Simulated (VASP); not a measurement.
# LaLu2N3 (Pmm2) in VASP: single point with PBE

Aim: the single point of LaLu2N3 with PBE.

All numbers are computed with VASP 6.6.1; they aren't measurements. Logs are shortened: lines on timing, memory, paths and dates and some standing lists are left out, and cuts for length are marked.

## Step 1: The cell of the first run

Symmetry: Pmm2, No. 25, orthorhombic system. Conventional cell: a = 3.240 Å, b = 3.513 Å, c = 9.146 Å, α = 90.00°, β = 90.00°, γ = 90.00°. La (site symmetry mm2) has 2 N at 2.38 Å within 3.1 Å. Within 3.1 Å of Lu (site symmetry mm2) lie 10 N at 2.38 to 2.75 Å. Within 2.9 Å of Lu (site symmetry mm2) lie 6 N at 2.16 to 2.61 Å. N (site symmetry mm2) has 2 N at 1.80 Å and 2 Lu at 2.16 Å within 2.4 Å. Within 3.1 Å of N (site symmetry mm2) lie 2 La at 2.38 Å and 1 N at 2.70 Å and 4 Lu at 2.74 Å. N (site symmetry mm2) has 2 N at 1.80 Å and 2 Lu at 2.38 Å within 2.4 Å.

The cell was generated, and may not be a known phase.

## Step 2: Single point, PBE

The input, INCAR:

```
SYSTEM = LaLu2N3
ALGO = Normal
EDIFF = 1E-6
ENCUT = 600
GGA = PE
GGA_COMPAT = .FALSE.
ISIF = 2
ISMEAR = 0
LASPH = .TRUE.
LCHARG = .TRUE.
LELF = .TRUE.
LMAXMIX = 6
LREAL = .FALSE.
LVHAR = .TRUE.
LWAVE = .FALSE.
NBANDS = 47
NELM = 200
PREC = Accurate
SIGMA = 0.15
```

The input, KPOINTS:

```
k-points
0
G
  3 3 2
  0 0 0
```

The input, POSCAR:

```
LaLu2N3
1.0
    3.2399746215      0.0000000000      0.0000000000
    0.0000000000      3.5133026508      0.0000000000
    0.0000000000      0.0000000000      9.1455022400
La Lu N
1 2 3
Direct
    0.5000000000      0.5000000000      0.2679054248
    0.0000000000      0.5000000000      0.9457155676
    0.0000000000      0.0000000000      0.6410123507
    0.5000000000      0.0000000000      0.7977436042
    0.5000000000      0.0000000000      0.0930874476
    0.5000000000      0.5000000000      0.7545355752
```

Potentials or basis: VASP PAW PBE potentials, release 64 (La, Lu, N).

The run is started by

```
$ cat potpaw_PBE.64/La/POTCAR potpaw_PBE.64/Lu/POTCAR potpaw_PBE.64/N/POTCAR > POTCAR
$ mpirun -np 1 vasp_std > vasp.out
```

OUTCAR:

```text
SYSTEM = LaLu2N3
   EDIFF = 1E-6
   ENCUT = 600
   GGA = PE
   ISIF = 2
   ISMEAR = 0
   LASPH = .TRUE.
   LREAL = .FALSE.
   NELM = 200
   PREC = Accurate

 ion  position               nearest neighbor table
   1  0.500  0.500  0.268-   5 2.38   5 2.38   2 3.36   2 3.36
   2  0.000  0.500  0.946-   6 2.38   6 2.38   5 2.74   5 2.74   5 2.74   5 2.74   4 2.75   4 2.75
                             4 2.75   4 2.75   3 3.29   3 3.29   1 3.36   1 3.36
   3  0.000  0.000  0.641-   4 2.16   4 2.16   6 2.61   6 2.61   6 2.61   6 2.61   2 3.29   2 3.29

   4  0.500  0.000  0.798-   3 2.16   3 2.16   2 2.75   2 2.75   2 2.75   2 2.75
   5  0.500  0.000  0.093-   1 2.38   1 2.38   2 2.74   2 2.74   2 2.74   2 2.74
   6  0.500  0.500  0.755-   2 2.38   2 2.38   3 2.61   3 2.61   3 2.61   3 2.61

  LATTYP: Found a simple orthorhombic cell.
 ALAT       =     3.2399746215
 B/A-ratio  =     1.0843611637
 C/A-ratio  =     2.8227079864

  Lattice vectors:

 A1 = (   3.2399746215,   0.0000000000,   0.0000000000)
 A2 = (   0.0000000000,   3.5133026508,   0.0000000000)
 A3 = (   0.0000000000,   0.0000000000,   9.1455022400)

Analysis of symmetry for initial positions (statically):
=====================================================================
 Subroutine PRICEL returns:
 Original cell was already a primitive cell.

 Routine SETGRP: Setting up the symmetry group for a
 simple orthorhombic supercell.

 Subroutine GETGRP returns: Found  4 space group operations
 (whereof  4 operations were pure point group operations)
 out of a pool of  8 trial point group operations.

The static configuration has the point symmetry C_2v.

Analysis of symmetry for dynamics (positions and initial velocities):
=====================================================================
 Subroutine PRICEL returns:
 Original cell was already a primitive cell.

 Routine SETGRP: Setting up the symmetry group for a
 simple orthorhombic supercell.

 Subroutine GETGRP returns: Found  4 space group operations
 (whereof  4 operations were pure point group operations)
 out of a pool of  8 trial point group operations.

The dynamic configuration has the point symmetry C_2v.

 Subroutine INISYM returns: Found  4 space group operations
 (whereof  4 operations are pure point group operations),
 and found     1 'primitive' translations

----------------------------------------------------------------------------------------

[... 85 lines left out ...]
   EDIFFG = 0.1E-04   stopping-criterion for IOM
   NSW    =      0    number of steps for IOM
   IBRION =     -1    ionic relax: 0-MD 1-quasi-New 2-CG
   NFREE  =      0    steps in history (QN), initial steepest desc. (CG)
   ISIF   =      2    stress and relaxation
   ISYM   =      2    0-nonsym 1-usesym 2-fastsym
   POTIM  = 0.5000    time-step for ionic-motion
   TEBEG  =    0.0;   TEEND  =   0.0 temperature during run
   PSTRESS=    0.0 pullay stress
   NELECT =      76.0000    total number of electrons
   NUPDOWN=      -1.0000    fix difference up-down
   EMIN   =  10.00;   EMAX   =-10.00  energy-range for DOS
   EFERMI =   0.00;   METHOD = LEGACY
   ISMEAR =     0;   SIGMA  =   0.15  broadening in eV -4-tet -1-fermi 0-gaus
   EFERMI_NEDOS =   21; number of points for ismear=-14 and -15
   IALGO  =     38    algorithm
   IMIX   =      4    mixing-type and parameters
     AMIX     =   0.40;   BMIX     =  1.00
     AMIX_MAG =   1.60;   BMIX_MAG =  1.00
  volume/ion in A,a.u.               =      17.35       117.09
  Fermi-wavevector in a.u.,A,eV,Ry     =   1.474092  2.785629 29.564723  2.172946
  Thomas-Fermi vector in A             =   2.588905
   LORBIT       =      0    0 simple, 1 ext, 2 COOP (PROOUT), +10 PAW based schemes
   GGA     = PE    functional components
   LHFCALC =     F    Hartree Fock is set to
   AEXX    =    0.0000 exact exchange contribution
   IVDW    =     0    specifies the selected vdW correction
   LEPSILON=     F    determine dielectric tensor
   LRPA    =     F    only Hartree local field effects (RPA)
 non-spin polarized calculation
 Gauss-broadening in eV      SIGMA  =   0.15
  energy-cutoff  :      600.00
  volume of cell :      104.10
 maximum number of plane-waves:      3507
 NGX is ok and might be reduce to    28

 number of electron      76.0000006 magnetization

 Free energy of the ion-electron system (eV)
  ---------------------------------------------------
  ext. energy  EPLUGINS =         0.00000000
  ---------------------------------------------------
  free energy    TOTEN  =       -40.68203477 eV

  energy without entropy =      -40.65706321  energy(sigma->0) =      -40.66954899

 E-fermi :   5.3479     XC(G=0): -11.0072

 val. band max:        5.3466772491   @ k =   0.0000   0.3333   0.5000
 cond. band min:       5.3885870465   @ k =   0.3333   0.0000   0.0000
 fundamental gap:      0.0419097975
 Fermi energy:         5.3479205098

 k-point     1 :       0.0000    0.0000    0.0000
  band No.  band energies     occupation
      1     -50.9520      2.00000
      2     -50.7777      2.00000
      3     -26.8449      2.00000
      4     -21.9232      2.00000
      5     -21.5419      2.00000
      6     -21.5038      2.00000
[... 389 lines left out ...]
     46       8.4031      0.00000
     47       8.5929      0.00000

------------------------ aborting loop because EDIFF is reached ----------------------------------------

  FORCE on cell =-STRESS in cart. coord.  units (eV):
  Direction    XX          YY          ZZ          XY          YZ          ZX
  --------------------------------------------------------------------------------------
  -------------------------------------------------------------------------------------
  Total        0.2306091      0.1065053      0.3428027      0.0000000      0.0000000      0.0000000
  in kB        3.5491327      1.6391436      5.2758221      0.0000000      0.0000000      0.0000000
  external PRESSURE =       3.4880328 kB  Pullay stress =       0.0000000 kB

 VOLUME and BASIS-vectors are now :
 -----------------------------------------------------------------------------
  energy-cutoff  :      600.00
  volume of cell :      104.10
      direct lattice vectors                 reciprocal lattice vectors
     3.239974622  0.000000000  0.000000000     0.308644393  0.000000000  0.000000000
     0.000000000  3.513302651  0.000000000     0.000000000  0.284632467  0.000000000
     0.000000000  0.000000000  9.145502240     0.000000000  0.000000000  0.109343366

 POSITION                                       TOTAL-FORCE (eV/Angst)
 -----------------------------------------------------------------------------------
      1.61999      1.75665      2.45013         0.000000      0.000000     -0.009748
      0.00000      1.75665      8.64904         0.000000      0.000000      0.062378
      0.00000      0.00000      5.86238         0.000000      0.000000     -0.149749
      1.61999      0.00000      7.29577         0.000000      0.000000      0.105341
      1.61999      0.00000      0.85133         0.000000      0.000000      0.017302
      1.61999      1.75665      6.90061         0.000000      0.000000     -0.025525
 -----------------------------------------------------------------------------------
    total drift:                               -0.000000     -0.000000     -0.001793

  FREE ENERGIE OF THE ION-ELECTRON SYSTEM (eV)
  ---------------------------------------------------
  free  energy   TOTEN  =       -40.6820347732 eV

  energy  without entropy=      -40.6570632088  energy(sigma->0) =      -40.66954899
```

OSZICAR:

```text
N       E                     dE             d eps       ncg     rms          rms(c)
DAV:   1     0.760860030000E+03    0.76086E+03   -0.30250E+04  1066   0.520E+03
DAV:   2     0.138108849045E+03   -0.62275E+03   -0.57017E+03   920   0.743E+02
DAV:   3    -0.189044111680E+02   -0.15701E+03   -0.14862E+03   911   0.256E+02
DAV:   4    -0.455152687941E+02   -0.26611E+02   -0.25750E+02  1182   0.858E+01
DAV:   5    -0.476706817540E+02   -0.21554E+01   -0.21422E+01  1304   0.248E+01    0.176E+01
DAV:   6    -0.405021196861E+02    0.71686E+01   -0.51200E+01  1400   0.918E+01    0.812E+00
DAV:   7    -0.407206650102E+02   -0.21855E+00   -0.14933E+01  1352   0.237E+01    0.468E+00
DAV:   8    -0.406827267947E+02    0.37938E-01   -0.16957E+00  1349   0.105E+01    0.234E+00
DAV:   9    -0.406785690671E+02    0.41577E-02   -0.30924E-01  1392   0.586E+00    0.668E-01
DAV:  10    -0.406815811985E+02   -0.30121E-02   -0.68981E-02  1368   0.212E+00    0.327E-01
DAV:  11    -0.406819238885E+02   -0.34269E-03   -0.12153E-02  1448   0.136E+00    0.227E-01
DAV:  12    -0.406820723759E+02   -0.14849E-03   -0.33896E-03  1200   0.395E-01    0.123E-01
DAV:  13    -0.406820242242E+02    0.48152E-04   -0.14198E-03  1464   0.403E-01    0.242E-02
DAV:  14    -0.406820340989E+02   -0.98747E-05   -0.25950E-04  1216   0.104E-01    0.116E-02
DAV:  15    -0.406820350000E+02   -0.90105E-06   -0.26200E-05  1176   0.319E-02    0.634E-03
DAV:  16    -0.406820347732E+02    0.22680E-06   -0.66178E-06  1064   0.145E-02
   1 F= -.40682035E+02 E0= -.40669549E+02  d E =-.249716E-01
```

stdout:

```text
POSCAR found type information on POSCAR LaLuN
 POSCAR found :  3 types and       6 ions
 scaLAPACK will be used
 LDA part: xc-table for (Slater+PW92), standard interpolation
 POSCAR, INCAR and KPOINTS ok, starting setup
 FFT: planning ... GRIDC
 FFT: planning ... GRID_SOFT
 FFT: planning ... GRID
 WAVECAR not read
 entering main loop
```

Run time: 63 s. Hardware: 1 thread of Intel Xeon (Emerald Rapids), shared host; peak memory 0.27 GiB.

What came out:

```
Free energy            : -40.6820 eV
Pressure               : 0.3 GPa
Largest force          : 0.150 eV/Å
Band gap on the k mesh : zero (bands 38 and 39 overlap by 0.04 eV)
```

Forces on the atoms (eV/Å):
```
La   0.000  0.000 -0.010
Lu   0.000  0.000  0.062
Lu   0.000  0.000 -0.150
N    0.000  0.000  0.105
N    0.000  0.000  0.017
N    0.000  0.000 -0.026
```

Caveat: the k points lie up to 0.65 Å⁻¹ apart; semilocal functionals underestimate gaps, and a narrow one can read as zero; spin-orbit coupling is left out, which moves the levels of the heavy elements.

The gap in the log of VASP goes by the Fermi energy; the results here count the filled bands.